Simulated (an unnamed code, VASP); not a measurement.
# One calculation of Tl3ICl2, two programs

```
Tl I Cl
1.0
     4.75160    0.00000    0.00000
    -2.37580    4.11500    0.00000
     0.00000    0.00000   11.66279
Tl I Cl
3 1 2
Cartesian
  0.0000 2.7433 3.6120
  2.3758 1.3717 8.0508
  0.0000 0.0000 0.0000
  0.0000 0.0000 5.8314
  0.0000 2.7433 9.8486
  2.3758 1.3717 1.8142
```

Alike in both runs: functional PBE; k mesh 6 × 6 × 4; occupations gaussian, width 0.02 eV; no spin polarisation.

The unnamed code relaxed the structure, and its values are those at the end. VASP's run is a single point on that final structure, the one shown.

|  | VASP | unnamed code |
| --- | --- | --- |
| version | VASP 6.6.1 | unnamed code |
| potentials or method | VASP PAW PBE potentials, release 64 (Tl_d, I, Cl) | scalar-relativistic, plane waves, PAW |
| plane-wave cutoff (eV) | 520 | 420 |
| valence electrons in the cell | 60 | 70 |

The unnamed code gave:

* gap on the k mesh at the Fermi level (eV): 2.28
* least direct gap on the mesh (eV): 2.34
* pressure (GPa): 0.0

Which values does VASP return?

gap on the k mesh at the Fermi level (eV): 2.28; least direct gap on the mesh (eV): 2.35; pressure (GPa): -0.1.

VASP's potentials hold 60 valence electrons a cell and the unnamed code's 70, so a difference there can come from the potentials and not from the codes.

Spin-orbit coupling is off throughout.

Cost of the runs:

|  | unnamed code | VASP |
| --- | --- | --- |
| wall time | 63 s | not given |
| run on | 1 thread | 1 core |
| processor | Intel Xeon at 2.5 GHz (Skylake/Cascade Lake) | virtual AMD Turin |
| launch command | `dft run input.yaml --threads 1 --pin off --max-ram 2560MiB --backend cpu --events-out ev --progress --plain --runs-dir out` | `mpirun -np 1 vasp_std > vasp.out` |

Each time is that of a single run on a host shared with other jobs, which can slow it. The unnamed code's time covers its whole relaxation, of 2 steps. The unnamed code was a development build.
